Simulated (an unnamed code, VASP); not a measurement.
## LiSc: VASP beside the unnamed code

```
Li Sc
1.0
     0.00000    2.51007    2.51007
     2.51007    0.00000    2.51007
     2.51007    2.51007    0.00000
Li Sc
1 1
Direct
  0.50000 0.50000 0.50000
  0.00000 0.00000 0.00000
```

Alike in both runs: task single point; functional r2SCAN; k mesh 12 × 12 × 12; no spin polarisation.

|  | VASP | unnamed code |
| --- | --- | --- |
| version | VASP 6.6.1 | unnamed code |
| potentials or method | VASP PAW PBE potentials, release 64 (Li_sv, Sc_sv) | PAW plane waves |
| plane-wave cutoff (eV) | 830 | 500 |
| occupations | fermi-dirac, width 0.1 eV | fermi-dirac |
| valence electrons in the cell | 14 | 14 |

|  | VASP | unnamed code | unnamed code less VASP |
| --- | --- | --- | --- |
| pressure (GPa) | 20.2 | 20.0 | -0.23 |

VASP's potentials were made for PBE, not for r2SCAN.
